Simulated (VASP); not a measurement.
# Ge: single point with PBEsol

Ge:

```
CELL_PARAMETERS angstrom
-1.40143 1.40143 1.40143
1.40143 -1.40143 1.40143
1.40143 1.40143 -1.40143
ATOMIC_POSITIONS crystal
Ge 0.00000 0.00000 0.00000
```

This isn't the form of Ge at room conditions, which is diamond.

```yaml
Program: VASP 6.6.1
Task: single point
Functional: PBEsol
Potentials_or_basis: VASP PAW PBE potentials, release 64 (Ge_d)
Cutoff: 520 eV
k_mesh: 19 × 19 × 19
Occupations: fermi-dirac, width 0.08 eV
Spin: no spin polarisation
Dipole_correction: no
Further_INCAR_settings: ALGO = Normal; EDIFF = 1e-06; NBANDS = 13
```

```json
{
  "Pressure": "120.4 GPa",
  "Band gap on the k mesh": "zero (bands 7 and 8 overlap by 22.05 eV)"
}
```

Levels at points of the mesh, in eV from the Fermi level:
```csv
k point,band 5,band 6,band 7,band 8,band 9,band 10
"(0.00, 0.00, 0.00)",-25.07,-19.07,16.46,16.46,16.46,19.79
```

Wall time 22 s on 1 thread of Intel Xeon 8481C, with other jobs on the host, peak memory 0.14 GiB.

Caveat: the cell stands under pressure; the PAW data sets were made with another functional, which shifts forces and pressure a little.
